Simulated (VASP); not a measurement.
Write the native input for VASP 6.6.1 that does the following.

```
Task                   : single point
Functional             : PBE
Potentials or basis    : VASP PAW PBE potentials, release 64 (H, Al, Sr_sv, Ga_d)
Cutoff                 : 400 eV
k mesh                 : 3 × 3 × 2
Occupations            : fermi-dirac, width 0.1 eV
Spin                   : no spin polarisation
Dipole correction      : no
Further INCAR settings : ALGO = Normal; EDIFF = 1e-06; NBANDS = 39
```

The structure of SrAlGaH2 (an interface model) lies in POSCAR:

```
SrAlGaH2
1.0
   -4.4414560000     -0.0002550000     -0.0045120000
    0.0002690000      4.6953280000     -0.0008060000
   -0.0082530000      0.0013960000     -8.1155030000
H Al Sr Ga
4 2 2 2
Direct
    0.3994716031      0.4101878823      0.5732209048
    0.2474309208      0.3188557064      0.8259087076
    0.1611191722      0.3009772837      0.3159152849
    0.5560510291      0.2026261996      0.9887709709
    0.2242634589      0.0287707639      0.6067435295
    0.3163805559      0.9700188071      0.9077446778
    0.7768699948      0.4658769351      0.7486273205
    0.7393561846      0.9874801912      0.2780406976
    0.2520590315      0.5414707652      0.4229441212
    0.2462169649      0.4964004042      0.1032007468
```

The input as run:

INCAR

```
SYSTEM = SrAlGaH2
PREC = Accurate
ENCUT = 400
EDIFF = 1E-6
ISMEAR = -1
SIGMA = 0.1
LREAL = .FALSE.
LASPH = .TRUE.
NELM = 120
ALGO = Normal
ISIF = 2
LWAVE = .FALSE.
LCHARG = .FALSE.
GGA = PE
NBANDS = 39
GGA_COMPAT = .FALSE.
```

KPOINTS

```
regular mesh
0
G
  3 3 2
  0 0 0
```

Potentials or basis: VASP PAW PBE potentials, release 64 (H, Al, Sr_sv, Ga_d).

Launch:

```bash
$ cat potpaw_PBE.64/H/POTCAR potpaw_PBE.64/Al/POTCAR potpaw_PBE.64/Sr_sv/POTCAR potpaw_PBE.64/Ga_d/POTCAR > POTCAR
$ mpirun -np 1 vasp_std > vasp.out
```

It gave:

```
Pressure               : 4.8 GPa
Largest force          : 2.825 eV/Å
Band gap on the k mesh : zero (bands 28 and 29 overlap by 0.66 eV)
```

Caveat: the k points lie up to 0.47 Å⁻¹ apart, too coarse for converged energies and pressures of a metal.

Run time: 47 s on 1 thread of Intel(R) Xeon(R) Processor (Emerald Rapids), with other jobs on the host, peak memory 0.24 GiB.
